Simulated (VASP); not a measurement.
A run of VASP 6.6.1 is set up as follows.

The input POSCAR:

```
TiAl3
1.0
    3.8240007095      0.0000000000      0.0000000000
    0.0000000000      3.8240007095      0.0000000000
    0.0000000000      0.0000000000     20.7047876048
Al Ti
9 3
Direct
    0.5000000000      0.0000000000      0.2414900406
    0.0000000000      0.5000000000      0.2414900406
    0.0000000000      0.0000000000      0.3448940244
    0.0000000000      0.5000000000      0.4482980081
    0.5000000000      0.0000000000      0.4482980081
    0.5000000000      0.5000000000      0.5517019919
    0.5000000000      0.0000000000      0.6551059756
    0.0000000000      0.5000000000      0.6551059756
    0.0000000000      0.0000000000      0.7585099594
    0.5000000000      0.5000000000      0.3448940244
    0.0000000000      0.0000000000      0.5517019919
    0.5000000000      0.5000000000      0.7585099594
```

File INCAR.step1:

```
PREC = Accurate ; ENCUT = 520
ISMEAR = 0 ; SIGMA = 0.1
LREAL = False ; LASPH = True
NELM = 60 ; LDIPOL = True
IDIPOL = 3 ; DIPOL = 0.5 0.5 0.500
NBANDS = 44 ; GGA = PE
ALGO = Normal ; EDIFF = 1E-4
LWAVE = True ; LCHARG = False
```

File INCAR.step2:

```
PREC = Accurate ; ENCUT = 520
EDIFF = 1E-6 ; ISMEAR = 0
SIGMA = 0.1 ; LREAL = False
LASPH = True ; NELM = 60
ALGO = Normal ; ISIF = 2
LWAVE = False ; LCHARG = False
LDIPOL = True ; IDIPOL = 3
DIPOL = 0.5 0.5 0.500 ; METAGGA = R2SCAN
LMIXTAU = True ; NBANDS = 44
ISTART = 1
```

Contents of KPOINTS:

```
Automatic mesh
0
Gamma
  9 9 1
```

Potentials or basis: VASP PAW PBE potentials, release 64 (Al, Ti_sv).

Run with:

```console
$ cat potpaw_PBE.64/Al/POTCAR potpaw_PBE.64/Ti_sv/POTCAR > POTCAR
$ cp INCAR.step1 INCAR
$ mpirun -np 1 vasp_std > vasp.out
$ cp INCAR.step2 INCAR
$ mpirun -np 1 vasp_std > vasp.out
```

Task: What does it give for the largest force?

Result: 0.681 eV/Å.

Task: What does it give for the band gap on the k mesh?

Result: Zero (an odd number of electrons rules out a gap without spin polarisation).

Forces in eV/Å, atoms in the order of the input:
```
Al   0.000  0.000  0.399
Al   0.000  0.000  0.399
Al   0.000  0.000  0.090
Al   0.000  0.000 -0.067
Al   0.000  0.000 -0.067
Al   0.000  0.000  0.073
Al   0.000  0.000  0.137
Al   0.000  0.000  0.137
Al   0.000  0.000  0.013
Ti   0.000  0.000 -0.681
Ti   0.000  0.000 -0.214
Ti   0.000  0.000 -0.219
```

Caveat: the PAW data sets were made with another functional, which shifts forces and pressure a little.

Time and hardware: the r2SCAN single point behind this (12 atoms in its input) needed 11 min on one MPI rank of Intel Xeon 6975P-C (Granite Rapids). The host was shared with other jobs.
